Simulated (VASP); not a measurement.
# Ga2O5 (cubic X2O5 type) (Pn-3m) in VASP: a series of runs

Ga2O5 (cubic X2O5 type) is run at these levels: PBE; tasks: single point.

Everything below comes from runs of VASP 6.6.1. Logs are shortened: lines on timing, memory, paths and dates and some standing lists are left out, and cuts for length are marked.

### 1 The cell of the first run

The structure is cubic, space group Pn-3m (No. 224). The conventional cell has a = 5.206 Å, b = 5.206 Å, c = 5.206 Å, α = 90.00°, β = 90.00°, γ = 90.00°. Within 3.0 Å of Ga (site symmetry -3m) lie 12 O at 2.25 to 2.60 Å. O (site symmetry -3m) has 6 O at 2.25 Å and 6 Ga at 2.60 Å within 3.0 Å. Within 3.0 Å of O (site symmetry -42m) lie 4 Ga at 2.25 Å and 8 O at 2.25 to 2.60 Å.

### 2 Single point, PBE

INCAR

```
PREC     = Accurate       # precision mode
ENCUT    = 520            # plane-wave cutoff, eV
EDIFF    = 1E-7           # SCF threshold, eV
ISMEAR   = -1             # smearing method
SIGMA    = 0.06122561905347299 # smearing width, eV
LREAL    = False          # projectors in reciprocal space
LASPH    = True           # aspherical terms in the spheres
NELM     = 100            # most SCF steps
ALGO     = Normal         # electronic algorithm
ISIF     = 2              # what is computed and relaxed
LWAVE    = False          # write WAVECAR
LCHARG   = False          # write CHGCAR
GGA      = PE             # functional
NBANDS   = 69             # bands
```

KPOINTS

```
regular mesh
0
Gamma
  11 11 11
```

POSCAR

```
Ga2O5
1.0
    5.2061156511      0.0000000000      0.0000000000
    0.0000000000      5.2061156511      0.0000000000
    0.0000000000      0.0000000000      5.2061156511
Ga O
4 10
Direct
    0.0000000000      0.0000000000      0.0000000000
    0.5000000000      0.5000000000      0.0000000000
    0.5000000000      0.0000000000      0.5000000000
    0.0000000000      0.5000000000      0.5000000000
    0.5000000000      0.0000000000      0.0000000000
    0.0000000000      0.5000000000      0.0000000000
    0.0000000000      0.0000000000      0.5000000000
    0.5000000000      0.5000000000      0.5000000000
    0.7500000000      0.7500000000      0.2500000000
    0.7500000000      0.2500000000      0.7500000000
    0.2500000000      0.7500000000      0.7500000000
    0.7500000000      0.2500000000      0.2500000000
    0.2500000000      0.7500000000      0.2500000000
    0.2500000000      0.2500000000      0.7500000000
```

Potentials or basis: VASP PAW PBE potentials, release 64 (Ga_d, O).

Started as:

```console
> cat potpaw_PBE.64/Ga_d/POTCAR potpaw_PBE.64/O/POTCAR > POTCAR
> mpirun -np 1 vasp_std > vasp.out
```

OUTCAR:

```text
PREC = Accurate
   ENCUT = 520
   EDIFF = 1E-7
   ISMEAR = -1
   LREAL = False
   LASPH = True
   NELM = 100
   ISIF = 2
   GGA = PE

 ion  position               nearest neighbor table
   1  0.000  0.000  0.000-   9 2.25  10 2.25  11 2.25  12 2.25  13 2.25  14 2.25
   2  0.500  0.500  0.000-   9 2.25  10 2.25  11 2.25  12 2.25  13 2.25  14 2.25
   3  0.500  0.000  0.500-   9 2.25  10 2.25  11 2.25  12 2.25  13 2.25  14 2.25
   4  0.000  0.500  0.500-   9 2.25  10 2.25  11 2.25  12 2.25  13 2.25  14 2.25
   5  0.500  0.000  0.000-
   6  0.000  0.500  0.000-
   7  0.000  0.000  0.500-
   8  0.500  0.500  0.500-
   9  0.750  0.750  0.250-   1 2.25   2 2.25   3 2.25   4 2.25
  10  0.750  0.250  0.750-   1 2.25   2 2.25   3 2.25   4 2.25
  11  0.250  0.750  0.750-   1 2.25   2 2.25   3 2.25   4 2.25
  12  0.750  0.250  0.250-   1 2.25   2 2.25   3 2.25   4 2.25
  13  0.250  0.750  0.250-   1 2.25   2 2.25   3 2.25   4 2.25
  14  0.250  0.250  0.750-   1 2.25   2 2.25   3 2.25   4 2.25

  LATTYP: Found a simple cubic cell.
 ALAT       =     5.2061156511

  Lattice vectors:

 A1 = (   5.2061156511,   0.0000000000,   0.0000000000)
 A2 = (   0.0000000000,   5.2061156511,   0.0000000000)
 A3 = (   0.0000000000,   0.0000000000,   5.2061156511)

Analysis of symmetry for initial positions (statically):
=====================================================================
 Subroutine PRICEL returns:
 Original cell was already a primitive cell.

 Routine SETGRP: Setting up the symmetry group for a
 simple cubic supercell.

 Subroutine GETGRP returns: Found 48 space group operations
 (whereof 12 operations were pure point group operations)
 out of a pool of 48 trial point group operations.

The static configuration has the point symmetry D_3d.
 The point group associated with its full space group is O_h .

Analysis of symmetry for dynamics (positions and initial velocities):
=====================================================================
 Subroutine PRICEL returns:
 Original cell was already a primitive cell.

 Routine SETGRP: Setting up the symmetry group for a
 simple cubic supercell.

 Subroutine GETGRP returns: Found 48 space group operations
 (whereof 12 operations were pure point group operations)
 out of a pool of 48 trial point group operations.

The dynamic configuration has the point symmetry D_3d.
 The point group associated with its full space group is O_h .

 Subroutine INISYM returns: Found 48 space group operations
 (whereof 12 operations are pure point group operations),
 and found     1 'primitive' translations

----------------------------------------------------------------------------------------

                                     Primitive cell

  volume of cell :     141.1047

  direct lattice vectors                    reciprocal lattice vectors
     5.206115651  0.000000000  0.000000000     0.192081787  0.000000000  0.000000000
     0.000000000  5.206115651  0.000000000     0.000000000  0.192081787  0.000000000
     0.000000000  0.000000000  5.206115651     0.000000000  0.000000000  0.192081787

  length of vectors
     5.206115651  5.206115651  5.206115651     0.192081787  0.192081787  0.192081787

  position of ions in fractional coordinates (direct lattice)
     0.000000000  0.000000000  0.000000000
     0.500000000  0.500000000  0.000000000
     0.500000000  0.000000000  0.500000000
     0.000000000  0.500000000  0.500000000
     0.500000000  0.000000000  0.000000000
     0.000000000  0.500000000  0.000000000
     0.000000000  0.000000000  0.500000000
     0.500000000  0.500000000  0.500000000
     0.750000000  0.750000000  0.250000000
     0.750000000  0.250000000  0.750000000
     0.250000000  0.750000000  0.750000000
     0.750000000  0.250000000  0.250000000
     0.250000000  0.750000000  0.250000000
     0.250000000  0.250000000  0.750000000

  ion indices of the primitive-cell ions
   primitive index   ion index
                 1           1
                 2           2
                 3           3
                 4           4
                 5           5
                 6           6
                 7           7
                 8           8
                 9           9
                10          10
                11          11
                12          12
                13          13
                14          14

----------------------------------------------------------------------------------------

 KPOINTS: regular mesh

Automatic generation of k-mesh.
 Grid dimensions read from file:
 generate k-points for:   11   11   11

 Generating k-lattice:

  Cartesian coordinates                     Fractional coordinates (reciprocal lattice)
     0.017461981  0.000000000  0.000000000     0.090909091  0.000000000  0.000000000
     0.000000000  0.017461981  0.000000000     0.000000000  0.090909091  0.000000000
     0.000000000  0.000000000  0.017461981     0.000000000  0.000000000  0.090909091

  Length of vectors
     0.017461981  0.017461981  0.017461981

  Shift w.r.t. Gamma in fractional coordinates (k-lattice)
     0.000000000  0.000000000  0.000000000

 Subroutine IBZKPT returns following result:
 ===========================================

 Found     56 irreducible k-points:

 Following reciprocal coordinates:
            Coordinates               Weight
  0.000000  0.000000  0.000000      1.000000
  0.090909  0.000000  0.000000      6.000000
  0.181818  0.000000  0.000000      6.000000
  0.272727  0.000000  0.000000      6.000000
  0.363636  0.000000  0.000000      6.000000
  0.454545  0.000000  0.000000      6.000000
[... 16 lines left out ...]
  0.181818  0.090909  0.090909     24.000000
  0.272727  0.090909  0.090909     24.000000
 [... further k-points ...]
   k-points           NKPTS =     56   k-points in BZ     NKDIM =     56   number of bands    NBANDS=     69
   number of dos      NEDOS =    301   number of ions     NIONS =     14
   total plane-waves  NPLWV =  64000
   dimension x,y,z NGX =    40 NGY =   40 NGZ =   40
   dimension x,y,z NGXF=    80 NGYF=   80 NGZF=   80
   ions per type =               4  10
   NGX,Y,Z   is equivalent  to a cutoff of  12.77, 12.77, 12.77 a.u.
   NGXF,Y,Z  is equivalent  to a cutoff of  25.55, 25.55, 25.55 a.u.
 SYSTEM =  unknown system
   PREC   = accura    normal or accurate (medium, high low for compatibility)
   ISTART =      0    job   : 0-new  1-cont  2-samecut
   ICHARG =      2    charge: 1-file 2-atom 10-const
   ISPIN  =      1    spin polarized calculation?
   LNONCOLLINEAR =      F non collinear calculations
   LSORBIT =      F    spin-orbit coupling
   LASPH  =      T    aspherical Exc in radial PAW
   ENCUT  =  520.0 eV  38.22 Ry    6.18 a.u.   9.68  9.68  9.68*2*pi/ulx,y,z
   NELM   =    100;   NELMIN=  2; NELMDL= -5     # of ELM steps
   EDIFF  = 0.1E-06   stopping-criterion for ELM
   LREAL  =      F    real-space projection
   EDIFFG = 0.1E-05   stopping-criterion for IOM
   NSW    =      0    number of steps for IOM
   IBRION =     -1    ionic relax: 0-MD 1-quasi-New 2-CG
   NFREE  =      0    steps in history (QN), initial steepest desc. (CG)
   ISIF   =      2    stress and relaxation
   ISYM   =      2    0-nonsym 1-usesym 2-fastsym
   POTIM  = 0.5000    time-step for ionic-motion
   TEBEG  =    0.0;   TEEND  =   0.0 temperature during run
   PSTRESS=    0.0 pullay stress
   NELECT =     112.0000    total number of electrons
   NUPDOWN=      -1.0000    fix difference up-down
   EMIN   =  10.00;   EMAX   =-10.00  energy-range for DOS
   EFERMI =   0.00;   METHOD = LEGACY
   ISMEAR =    -1;   SIGMA  =   0.06  broadening in eV -4-tet -1-fermi 0-gaus
   EFERMI_NEDOS =   21; number of points for ismear=-14 and -15
   IALGO  =     38    algorithm
   IMIX   =      4    mixing-type and parameters
     AMIX     =   0.40;   BMIX     =  1.00
     AMIX_MAG =   1.60;   BMIX_MAG =  1.00
  volume/ion in A,a.u.               =      10.08        68.02
  Fermi-wavevector in a.u.,A,eV,Ry     =   1.515771  2.864393 31.260239  2.297563
  Thomas-Fermi vector in A             =   2.625250
   LORBIT       =      0    0 simple, 1 ext, 2 COOP (PROOUT), +10 PAW based schemes
   GGA     = PE    functional components
   LHFCALC =     F    Hartree Fock is set to
   AEXX    =    0.0000 exact exchange contribution
   IVDW    =     0    specifies the selected vdW correction
   LEPSILON=     F    determine dielectric tensor
   LRPA    =     F    only Hartree local field effects (RPA)
 non-spin polarized calculation
  energy-cutoff  :      520.00
  volume of cell :      141.10
 maximum number of plane-waves:      3824
 NGX is ok and might be reduce to    40

 number of electron     111.9999973 magnetization

 Free energy of the ion-electron system (eV)
  ---------------------------------------------------
  ext. energy  EPLUGINS =         0.00000000
  ---------------------------------------------------
  free energy    TOTEN  =       -56.78463297 eV

  energy without entropy =      -56.56074033  energy(sigma->0) =      -56.67268665

 E-fermi :   4.2455     XC(G=0): -11.8046

 val. band max:        4.2432209196   @ k =   0.3636   0.3636   0.3636
 cond. band min:       4.2457527633   @ k =   0.1818   0.0909   0.0909
 fundamental gap:      0.0025318437
 Fermi energy:         4.2454946948

 k-point     1 :       0.0000    0.0000    0.0000
  band No.  band energies     occupation
      1     -15.6994      2.00000
      2     -13.7313      2.00000
      3     -13.7313      2.00000
      4     -13.0487      2.00000
      5     -13.0487      2.00000
      6     -12.9411      2.00000
[... 60 lines left out ...]
     67      12.6025      0.00000
     68      12.6026      0.00000
[... 1631 lines left out ...]
     67      12.1502      0.00000
     68      12.1972      0.00000

 [... further k-points ...]

 [bands above 68 left out]

------------------------ aborting loop because EDIFF is reached ----------------------------------------

  FORCE on cell =-STRESS in cart. coord.  units (eV):
  Direction    XX          YY          ZZ          XY          YZ          ZX
  --------------------------------------------------------------------------------------
  -------------------------------------------------------------------------------------
  Total       -4.5376455     -4.5376455     -4.5376455     -0.0000000      0.0000000      0.0000000
  in kB      -51.5228304    -51.5228304    -51.5228304     -0.0000000      0.0000000      0.0000000
  external PRESSURE =     -51.5228304 kB  Pullay stress =       0.0000000 kB

 VOLUME and BASIS-vectors are now :
 -----------------------------------------------------------------------------
  energy-cutoff  :      520.00
  volume of cell :      141.10
      direct lattice vectors                 reciprocal lattice vectors
     5.206115651  0.000000000  0.000000000     0.192081787  0.000000000  0.000000000
     0.000000000  5.206115651  0.000000000     0.000000000  0.192081787  0.000000000
     0.000000000  0.000000000  5.206115651     0.000000000  0.000000000  0.192081787

 POSITION                                       TOTAL-FORCE (eV/Angst)
 -----------------------------------------------------------------------------------
      0.00000      0.00000      0.00000         0.000000      0.000000      0.000000
      2.60306      2.60306      0.00000         0.000000      0.000000      0.000000
      2.60306      0.00000      2.60306         0.000000      0.000000      0.000000
      0.00000      2.60306      2.60306         0.000000      0.000000      0.000000
      2.60306      0.00000      0.00000         0.000000      0.000000      0.000000
      0.00000      2.60306      0.00000         0.000000      0.000000      0.000000
      0.00000      0.00000      2.60306         0.000000      0.000000      0.000000
      2.60306      2.60306      2.60306         0.000000      0.000000      0.000000
      3.90459      3.90459      1.30153        -0.000000      0.000000      0.000000
      3.90459      1.30153      3.90459        -0.000000      0.000000      0.000000
      1.30153      3.90459      3.90459         0.000000      0.000000      0.000000
      3.90459      1.30153      1.30153        -0.000000     -0.000000     -0.000000
      1.30153      3.90459      1.30153        -0.000000     -0.000000     -0.000000
      1.30153      1.30153      3.90459        -0.000000     -0.000000      0.000000
 -----------------------------------------------------------------------------------
    total drift:                               -0.000000      0.000000     -0.000000

  FREE ENERGIE OF THE ION-ELECTRON SYSTEM (eV)
  ---------------------------------------------------
  free  energy   TOTEN  =       -56.7846329714 eV

  energy  without entropy=      -56.5607403317  energy(sigma->0) =      -56.67268665
```

It took 7.7 min on 1 thread of Intel Xeon (Emerald Rapids), shared host; peak memory 0.49 GiB.

What came out:

| Property | Result |
| --- | --- |
| Free energy | -56.7846 eV |
| Pressure | -5.2 GPa |
| Band gap on the k mesh | zero (bands 56 and 57 overlap by 0.40 eV) |

Caveat: the cell stands under tension.

(Continued in part 2 of 2.)
